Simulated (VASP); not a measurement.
# Na2TeO2 in VASP: single point with PBEsol

Aim: the single point of Na2TeO2 with PBEsol.

Everything below comes from runs of VASP 6.6.1. Logs are shortened: lines on timing, memory, paths and dates and some standing lists are left out, and cuts for length are marked.

## (1) The cell of the first run

The typed cell holds 5 atoms: a = 3.847 Å, b = 3.847 Å, c = 6.746 Å, α = 90.00°, β = 90.00°, γ = 120.00°.

## (2) Single point, PBEsol

INCAR reads:

```
SYSTEM = Na2TeO2
PREC = Accurate ; ENCUT = 520
EDIFF = 1E-7 ; ISMEAR = -1
SIGMA = 0.1 ; LREAL = .False.
LASPH = .True. ; NELM = 80
ALGO = Normal ; ISIF = 2
LWAVE = .False. ; LCHARG = .False.
GGA = PS ; NBANDS = 24
```

KPOINTS reads:

```
Automatic mesh
0
Gamma
  10 10 5
  0 0 0
```

POSCAR reads:

```
Na2TeO2
1.0
    3.8467020000      0.0000000000      0.0000000000
   -1.9233510000      3.3313460000      0.0000000000
    0.0000000000      0.0000000000      6.7463620000
O Te Na
2 1 2
Direct
    0.3333000000      0.6667000000      0.6200000000
    0.6667000000      0.3333000000      0.3800000000
    0.0000000000      0.0000000000      0.0000000000
    0.3333000000      0.6667000000      0.2900000000
    0.6667000000      0.3333000000      0.7100000000
```

Potentials or basis: VASP PAW PBE potentials, release 64 (O, Te, Na_pv).

Started as:

```bash
cat potpaw_PBE.64/O/POTCAR potpaw_PBE.64/Te/POTCAR potpaw_PBE.64/Na_pv/POTCAR > POTCAR
mpirun -np 1 vasp_std > vasp.out
```

OUTCAR:

```text
SYSTEM = Na2TeO2
   PREC = Accurate
   ENCUT = 520
   EDIFF = 1E-7
   ISMEAR = -1
   LREAL = .False.
   LASPH = .True.
   NELM = 80
   ISIF = 2
   GGA = PS

 ion  position               nearest neighbor table
   1  0.333  0.667  0.620-   4 2.23   5 2.30   5 2.30   5 2.30
   2  0.667  0.333  0.380-   5 2.23   4 2.30   4 2.30   4 2.30
   3  0.000  0.000  0.000-   4 2.96   5 2.96   5 2.96   4 2.96   5 2.96   4 2.96
   4  0.333  0.667  0.290-   1 2.23   2 2.30   2 2.30   2 2.30   3 2.96   3 2.96   3 2.96
   5  0.667  0.333  0.710-   2 2.23   1 2.30   1 2.30   1 2.30   3 2.96   3 2.96   3 2.96

  LATTYP: Found a hexagonal cell.
 ALAT       =     3.8467020000
 C/A-ratio  =     1.7538041678

  Lattice vectors:

 A1 = (   3.8467020000,   0.0000000000,   0.0000000000)
 A2 = (  -1.9233510000,   3.3313460000,   0.0000000000)
 A3 = (   0.0000000000,   0.0000000000,   6.7463620000)

Analysis of symmetry for initial positions (statically):
=====================================================================
 Subroutine PRICEL returns:
 Original cell was already a primitive cell.

 Routine SETGRP: Setting up the symmetry group for a
 hexagonal supercell.

 Subroutine GETGRP returns: Found  4 space group operations
 (whereof  4 operations were pure point group operations)
 out of a pool of 24 trial point group operations.

The static configuration has the point symmetry C_2h.

Analysis of symmetry for dynamics (positions and initial velocities):
=====================================================================
 Subroutine PRICEL returns:
 Original cell was already a primitive cell.

 Routine SETGRP: Setting up the symmetry group for a
 hexagonal supercell.

 Subroutine GETGRP returns: Found  4 space group operations
 (whereof  4 operations were pure point group operations)
 out of a pool of 24 trial point group operations.

The dynamic configuration has the point symmetry C_2h.

 Subroutine INISYM returns: Found  4 space group operations
 (whereof  4 operations are pure point group operations),
 and found     1 'primitive' translations

----------------------------------------------------------------------------------------

                                     Primitive cell

  volume of cell :      86.4526

  direct lattice vectors                    reciprocal lattice vectors
     3.846702000  0.000000000  0.000000000     0.259962950  0.150089483  0.000000000
    -1.923351000  3.331346000  0.000000000     0.000000000  0.300178967  0.000000000
     0.000000000  0.000000000  6.746362000     0.000000000  0.000000000  0.148228038

  length of vectors
     3.846702000  3.846705765  6.746362000     0.300179260  0.300178967  0.148228038

  position of ions in fractional coordinates (direct lattice)
     0.333300000  0.666700000  0.620000000
     0.666700000  0.333300000  0.380000000
     0.000000000  0.000000000  0.000000000
     0.333300000  0.666700000  0.290000000
     0.666700000  0.333300000  0.710000000

  ion indices of the primitive-cell ions
   primitive index   ion index
                 1           1
                 2           2
                 3           3
                 4           4
                 5           5

----------------------------------------------------------------------------------------

 KPOINTS: Automatic mesh

Automatic generation of k-mesh.
 Grid dimensions read from file:
 generate k-points for:   10   10    5

 Generating k-lattice:

  Cartesian coordinates                     Fractional coordinates (reciprocal lattice)
     0.025996295  0.015008948  0.000000000     0.100000000  0.000000000  0.000000000
     0.000000000  0.030017897  0.000000000     0.000000000  0.100000000  0.000000000
     0.000000000  0.000000000  0.029645608     0.000000000  0.000000000  0.200000000

  Length of vectors
     0.030017926  0.030017897  0.029645608

  Shift w.r.t. Gamma in fractional coordinates (k-lattice)
     0.000000000  0.000000000  0.000000000

 Subroutine IBZKPT returns following result:
 ===========================================

 Found    141 irreducible k-points:

 Following reciprocal coordinates:
            Coordinates               Weight
  0.000000  0.000000  0.000000      1.000000
  0.100000  0.000000  0.000000      4.000000
 -0.100000  0.100000  0.000000      2.000000
  0.200000  0.000000  0.000000      4.000000
 -0.200000  0.200000  0.000000      2.000000
  0.300000 -0.000000  0.000000      4.000000
[... 16 lines left out ...]
  0.200000  0.200000  0.000000      2.000000
 -0.200000  0.400000  0.000000      4.000000
 [... further k-points ...]
   k-points           NKPTS =    141   k-points in BZ     NKDIM =    141   number of bands    NBANDS=     24
   number of dos      NEDOS =    301   number of ions     NIONS =      5
   total plane-waves  NPLWV =  45000
   dimension x,y,z NGX =    30 NGY =   30 NGZ =   50
   dimension x,y,z NGXF=    60 NGYF=   60 NGZF=  100
   ions per type =               2   1   2
   NGX,Y,Z   is equivalent  to a cutoff of  12.97, 12.97, 12.32 a.u.
   NGXF,Y,Z  is equivalent  to a cutoff of  25.93, 25.93, 24.64 a.u.
 SYSTEM =  Na2TeO2
   PREC   = accura    normal or accurate (medium, high low for compatibility)
   ISTART =      0    job   : 0-new  1-cont  2-samecut
   ICHARG =      2    charge: 1-file 2-atom 10-const
   ISPIN  =      1    spin polarized calculation?
   LNONCOLLINEAR =      F non collinear calculations
   LSORBIT =      F    spin-orbit coupling
   LASPH  =      T    aspherical Exc in radial PAW
   ENCUT  =  520.0 eV  38.22 Ry    6.18 a.u.   7.15  7.15 12.54*2*pi/ulx,y,z
   NELM   =     80;   NELMIN=  2; NELMDL= -5     # of ELM steps
   EDIFF  = 0.1E-06   stopping-criterion for ELM
   LREAL  =      F    real-space projection
   EDIFFG = 0.1E-05   stopping-criterion for IOM
   NSW    =      0    number of steps for IOM
   IBRION =     -1    ionic relax: 0-MD 1-quasi-New 2-CG
   NFREE  =      0    steps in history (QN), initial steepest desc. (CG)
   ISIF   =      2    stress and relaxation
   ISYM   =      2    0-nonsym 1-usesym 2-fastsym
   POTIM  = 0.5000    time-step for ionic-motion
   TEBEG  =    0.0;   TEEND  =   0.0 temperature during run
   PSTRESS=    0.0 pullay stress
   NELECT =      32.0000    total number of electrons
   NUPDOWN=      -1.0000    fix difference up-down
   EMIN   =  10.00;   EMAX   =-10.00  energy-range for DOS
   EFERMI =   0.00;   METHOD = LEGACY
   ISMEAR =    -1;   SIGMA  =   0.10  broadening in eV -4-tet -1-fermi 0-gaus
   EFERMI_NEDOS =   21; number of points for ismear=-14 and -15
   IALGO  =     38    algorithm
   IMIX   =      4    mixing-type and parameters
     AMIX     =   0.40;   BMIX     =  1.00
     AMIX_MAG =   1.60;   BMIX_MAG =  1.00
  volume/ion in A,a.u.               =      17.29       116.68
  Fermi-wavevector in a.u.,A,eV,Ry     =   1.175436  2.221251 18.798475  1.381649
  Thomas-Fermi vector in A             =   2.311816
   LORBIT       =      0    0 simple, 1 ext, 2 COOP (PROOUT), +10 PAW based schemes
   GGA     = PS    functional components
   LHFCALC =     F    Hartree Fock is set to
   AEXX    =    0.0000 exact exchange contribution
   IVDW    =     0    specifies the selected vdW correction
   LEPSILON=     F    determine dielectric tensor
   LRPA    =     F    only Hartree local field effects (RPA)
 non-spin polarized calculation
  energy-cutoff  :      520.00
  volume of cell :       86.45
 maximum number of plane-waves:      2345
 NGX is ok and might be reduce to    30

 number of electron      31.9999959 magnetization

 Free energy of the ion-electron system (eV)
  ---------------------------------------------------
  ext. energy  EPLUGINS =         0.00000000
  ---------------------------------------------------
  free energy    TOTEN  =       -16.86245075 eV

  energy without entropy =      -16.65412991  energy(sigma->0) =      -16.75829033

 E-fermi :   1.6775     XC(G=0):  -9.4099

 val. band max:        1.6749087649   @ k =   0.4000  -0.0000   0.2000
 cond. band min:       1.6777844933   @ k =   0.4000   0.2000   0.2000
 fundamental gap:      0.0028757284
 Fermi energy:         1.6774614864

 k-point     1 :       0.0000    0.0000    0.0000
  band No.  band energies     occupation
      1     -19.2520      2.00000
      2     -19.1659      2.00000
      3     -19.1251      2.00000
      4     -19.1251      2.00000
      5     -19.1173      2.00000
      6     -19.1173      2.00000
[... 16 lines left out ...]
     23      12.4791      0.00000
     24      13.0661      0.00000

 k-point     2 :       0.1000    0.0000    0.0000
  band No.  band energies     occupation
      1     -19.2500      2.00000
      2     -19.1679      2.00000
      3     -19.1307      2.00000
      4     -19.1264      2.00000
      5     -19.1233      2.00000
      6     -19.1179      2.00000
[... 16 lines left out ...]
     23      12.0252      0.00000
     24      12.8801      0.00000

 k-point     3 :      -0.1000    0.1000    0.0000
  band No.  band energies     occupation
      1     -19.2500      2.00000
      2     -19.1679      2.00000
      3     -19.1307      2.00000
      4     -19.1263      2.00000
      5     -19.1234      2.00000
      6     -19.1178      2.00000
[... 16 lines left out ...]
     23      12.0255      0.00000
     24      12.8799      0.00000

 k-point     4 :       0.2000    0.0000    0.0000
  band No.  band energies     occupation
      1     -19.2452      2.00000
      2     -19.1756      2.00000
      3     -19.1434      2.00000
      4     -19.1376      2.00000
      5     -19.1294      2.00000
      6     -19.1194      2.00000
[... 16 lines left out ...]
     23      11.6651      0.00000
     24      12.5437      0.00000

 k-point     5 :      -0.2000    0.2000    0.0000
  band No.  band energies     occupation
      1     -19.2452      2.00000
      2     -19.1755      2.00000
      3     -19.1435      2.00000
      4     -19.1376      2.00000
      5     -19.1294      2.00000
      6     -19.1193      2.00000
[... 16 lines left out ...]
     23      11.6651      0.00000
     24      12.5435      0.00000

 k-point     6 :       0.3000   -0.0000    0.0000
  band No.  band energies     occupation
      1     -19.2402      2.00000
      2     -19.1914      2.00000
      3     -19.1562      2.00000
      4     -19.1500      2.00000
      5     -19.1331      2.00000
      6     -19.1214      2.00000
[... 16 lines left out ...]
     23      12.8486      0.00000
     24      13.2521      0.00000
[... 379 lines left out ...]
 k-point    21 :      -0.1000    0.5000    0.0000
  band No.  band energies     occupation
      1     -19.2351      2.00000
      2     -19.2141      2.00000
      3     -19.1634      2.00000
      4     -19.1593      2.00000
      5     -19.1397      2.00000
      6     -19.1264      2.00000
[... 16 lines left out ...]
     23      13.3979      0.00000
     24      14.4809      0.00000

 k-point    22 :       0.5000    0.4000    0.0000
  band No.  band energies     occupation
      1     -19.2351      2.00000
      2     -19.2141      2.00000
      3     -19.1634      2.00000
      4     -19.1593      2.00000
      5     -19.1397      2.00000
      6     -19.1263      2.00000
[... 16 lines left out ...]
     23      13.3990      0.00000
     24      14.4809      0.00000

 k-point    23 :       0.2000    0.2000    0.0000
  band No.  band energies     occupation
      1     -19.2373      2.00000
      2     -19.1977      2.00000
      3     -19.1585      2.00000
      4     -19.1529      2.00000
      5     -19.1379      2.00000
      6     -19.1271      2.00000
[... 16 lines left out ...]
     23      11.0504      0.00000
     24      14.0984      0.00000

 k-point    24 :      -0.2000    0.4000    0.0000
  band No.  band energies     occupation
      1     -19.2373      2.00000
      2     -19.1977      2.00000
      3     -19.1585      2.00000
      4     -19.1529      2.00000
      5     -19.1379      2.00000
      6     -19.1271      2.00000
[... 16 lines left out ...]
     23      11.0500      0.00000
     24      14.0999      0.00000

 [... further k-points ...]
[... 5 lines left out ...]
  --------------------------------------------------------------------------------------
  -------------------------------------------------------------------------------------
  Total       -0.1081483     -0.1062886      0.3144910      0.0016108      0.0003180     -0.0005508
  in kB       -2.0042514     -1.9697868      5.8282863      0.0298517      0.0058924     -0.0102068
  external PRESSURE =       0.6180827 kB  Pullay stress =       0.0000000 kB

 VOLUME and BASIS-vectors are now :
 -----------------------------------------------------------------------------
  energy-cutoff  :      520.00
  volume of cell :       86.45
      direct lattice vectors                 reciprocal lattice vectors
     3.846702000  0.000000000  0.000000000     0.259962950  0.150089483  0.000000000
    -1.923351000  3.331346000  0.000000000     0.000000000  0.300178967  0.000000000
     0.000000000  0.000000000  6.746362000     0.000000000  0.000000000  0.148228038

 POSITION                                       TOTAL-FORCE (eV/Angst)
 -----------------------------------------------------------------------------------
     -0.00019      2.22101      4.18274         0.000605     -0.000349      1.238105
      1.92354      1.11034      2.56362        -0.000605      0.000349     -1.238105
      0.00000      0.00000      0.00000         0.000000      0.000000      0.000000
     -0.00019      2.22101      1.95644         0.001331     -0.000768      1.161779
      1.92354      1.11034      4.78992        -0.001331      0.000768     -1.161779
 -----------------------------------------------------------------------------------
    total drift:                               -0.000000      0.000000      0.000000

  FREE ENERGIE OF THE ION-ELECTRON SYSTEM (eV)
  ---------------------------------------------------
  free  energy   TOTEN  =       -16.8624507502 eV

  energy  without entropy=      -16.6541299057  energy(sigma->0) =      -16.75829033
```

It took 5.7 min on 1 thread of Intel Xeon Platinum 8488C (Sapphire Rapids), shared host; peak memory 0.39 GiB.

What came out:

* Free energy: -16.8625 eV
* Pressure: 0.1 GPa
* Largest force: 1.238 eV/Å
* Band gap on the k mesh: zero (bands 16 and 17 overlap by 0.71 eV)

Forces in eV/Å, atoms in the order of the input:
```
O    0.001  0.000  1.238
O   -0.001  0.000 -1.238
Te   0.000  0.000  0.000
Na   0.001 -0.001  1.162
Na  -0.001  0.001 -1.162
```

Caveat: the PAW data sets were made with another functional, which shifts forces and pressure a little; spin-orbit coupling is left out, which moves the levels of the heavy elements.
